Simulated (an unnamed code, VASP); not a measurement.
Two plane-wave programs on LiSi3N2

```
Li Si N
1.0
     6.40705   -2.48822    0.75977
     6.40705    2.48822    0.75977
    -0.34111    0.00000    2.69494
Li Si N
1 3 2
Direct
  0.00000 0.00000 0.00000
  0.27081 0.27081 0.49397
  0.50000 0.50000 0.00000
  0.72919 0.72919 0.50603
  0.40788 0.40788 0.49632
  0.59212 0.59212 0.50368
```

Change from the starting cell: species swapped into the Li2HfO3 type (C2/m, No. 12).

Alike in both runs: functional PBE; k mesh 4 × 4 × 6; occupations gaussian, width 0.1 eV; no spin polarisation.

The unnamed code relaxed the structure, and its values are those at the end. VASP's run is a single point on that final structure, the one shown.

|  | VASP | unnamed code |
| --- | --- | --- |
| version | VASP 6.6.1 | unnamed code |
| potentials or method | VASP PAW PBE potentials, release 64 (Li_sv, Si, N) | scalar-relativistic, plane waves, PAW |
| plane-wave cutoff (eV) | 520 | 420 |
| valence electrons in the cell | 25 | 25 |

```csv
,VASP,unnamed code,unnamed code less VASP
gap on the k mesh at the Fermi level (eV),none,none,-
rms of the force components (eV/Å),0.003,0.003,-0.0006
```

A gap of «none» marks a metal or a gap that the smearing closes. The functional is the same, so the differences come from potentials, cutoffs and numerics.

The k mesh is coarse, so the values compare programs but aren't converged. Noted on VASP's run: the cutoff is under 1.25 times that of the potentials, so the pressure is a little rough.

Run times:

|  | unnamed code | VASP |
| --- | --- | --- |
| wall time | 247 s | not given |
| run on | 1 thread | 1 core |
| processor | AMD EPYC (Zen 3) | virtual AMD Turin |
| launch command | `dft run input.yaml --threads 1 --pin off --max-ram 2560MiB --backend cpu --events-out ev --progress --plain --runs-dir out` | `mpirun -np 1 vasp_std > vasp.out` |

Each run was timed once on a shared host, so it is rough. The unnamed code's time covers its whole relaxation, of 29 steps. The unnamed code was a development build.
